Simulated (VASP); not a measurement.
A run of VASP 6.6.1 is set up as follows.

Contents of INCAR:

```
SYSTEM = SiTe3
  PREC = Accurate
  ENCUT = 500
  EDIFF = 1E-6
  ISMEAR = 0
  SIGMA = 0.1
  LREAL = .False.
  LASPH = .True.
  NELM = 120
  ALGO = Normal
  ISIF = 2
  LWAVE = .False.
  LCHARG = .False.
  GGA = PE
  NBANDS = 19
  GGA_COMPAT = .False.
```

File KPOINTS:

```
regular mesh
0
Gamma
  4 4 4
  0 0 0
```

Contents of POSCAR:

```
SiTe3
1.0
    0.0000000000      3.7350690711      3.7350690711
    3.7350690711      0.0000000000      3.7350690711
    3.7350690711      3.7350690711      0.0000000000
Si Te
1 3
Direct
    0.0000000000      0.0000000000      0.0000000000
    0.5000000000      0.5000000000      0.5000000000
    0.2500000000      0.2500000000      0.2500000000
    0.7500000000      0.7500000000      0.7500000000
```

Potentials or basis: VASP PAW PBE potentials, release 64 (Si, Te).

Launch:

```sh
$ cat potpaw_PBE.64/Si/POTCAR potpaw_PBE.64/Te/POTCAR > POTCAR
$ mpirun -np 1 vasp_std > vasp.out
```

(1) Estimate the band gap on the k mesh.

(2) What does it give for the pressure?

Results:

(1) zero (bands 11 and 12 overlap by 2.52 eV).

(2) -0.2 GPa.

Caveat: the k points lie up to 0.36 Å⁻¹ apart, too coarse for converged energies and pressures of a metal; spin-orbit coupling is left out, which moves the levels of the heavy elements.

The PBE single point behind this (4 atoms in its input) needed 13 s of wall time on one MPI rank of Intel Xeon 8481C. The host was shared with other jobs.
